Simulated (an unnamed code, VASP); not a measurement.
## One calculation of GdCl, two programs

INCAR

```
  PREC = Accurate
  ENCUT = 520
  EDIFF = 1E-7
  ISMEAR = -1
  SIGMA = 0.05
  LREAL = F
  LASPH = T
  NELM = 150
  ALGO = Normal
  ISIF = 2
  LWAVE = F
  LCHARG = F
  ISPIN = 2
  MAGMOM = 7 7 0 0
  LORBIT = 11
  LMAXMIX = 6
  GGA = PE
  NBANDS = 37
```

The input KPOINTS:

```
Automatic mesh
0
Gamma
  8 8 3
```

The input POSCAR:

```
GdCl
1.0
    3.5934504933      0.0000000000      0.0000000000
   -1.7967252466      3.1120194144      0.0000000000
    0.0000000000      0.0000000000      9.3415359070
Gd Cl
2 2
Direct
    0.6666666667      0.3333333333      0.8317670000
    0.3333333333      0.6666666667      0.3317670000
    0.6666666667      0.3333333333      0.5432320000
    0.3333333333      0.6666666667      0.0432320000
```

The input input.yaml:

```yaml
crystal:
  lattice:
    - [3.5934504933, 0.0, 0.0]
    - [-1.7967252466, 3.1120194144, 0.0]
    - [0.0, 0.0, 9.341535907]
  atoms:
    - { symbol: Gd, position: [0.6666666667, 0.3333333333, 0.831767], spin: 7.0 }
    - { symbol: Gd, position: [0.3333333333, 0.6666666667, 0.331767], spin: 7.0 }
    - { symbol: Cl, position: [0.6666666667, 0.3333333333, 0.543232] }
    - { symbol: Cl, position: [0.3333333333, 0.6666666667, 0.043232] }
hamiltonian:
  xc: pbe
  pseudopotentials: { kind: paw }
magnetization:
  spin_polarized: true
kpoints:
  mp_grid: { grid: [8, 8, 3] }
scf:
  occupations: { method: fermi_dirac, width: 0.05 }
output:
  forces: true
  stress: true
  eigenvalues: true
  write_density: true
  write_potential: true
  elf: true
  volumetric_format: npy
```

Alike in both runs: task single point; functional PBE; k mesh 8 × 8 × 3; occupations fermi-dirac, width 0.05 eV; collinear spin.

|  | VASP | unnamed code |
| --- | --- | --- |
| version | VASP 6.6.1 | unnamed code |
| potentials or method | VASP PAW PBE potentials, release 64 (Gd, Cl) | unnamed-code PAW |
| plane-wave cutoff (eV) | 520 | 420 |
| valence electrons in the cell | 50 | 50 |

```csv
,VASP,unnamed code,unnamed code less VASP
gap on the k mesh at the Fermi level (eV),none,none,-
pressure (GPa),2.7,2.7,+0.03
"traceless stress, the component that is largest in VASP (GPa)",0.85,0.76,-0.094
rms of the force components (eV/Å),0.018,0.014,-0.0039
net moment per atom (μB),3.52,3.51,-0.002
size of the moment on the site where the two differ most (μB),6.72,6.82,+0.100
```

Site moments also hang on the region over which each program counts them. Atom by atom the forces differ by 0.004 eV/Å (rms over components). A gap of «none» marks a metal or a gap that the smearing closes.

Neither program's run includes spin-orbit coupling.

Cost of the runs:

|  | VASP | unnamed code |
| --- | --- | --- |
| wall time | not given | 34 s |
| run on | 1 core | 2 threads |
| processor | Intel Xeon 6975P-C (Granite Rapids) | Intel Xeon at 2.5 GHz (Skylake/Cascade Lake) |
| launch command | `mpirun -np 1 vasp_std > vasp.out` | `dft run input.yaml --threads 2 --pin off --max-ram 5120MiB --backend cpu --events-out ev --progress --plain --runs-dir out` |

Each time is that of a single run on a host shared with other jobs, which can slow it. A time includes anything else that the run computed. The unnamed code was a development build.
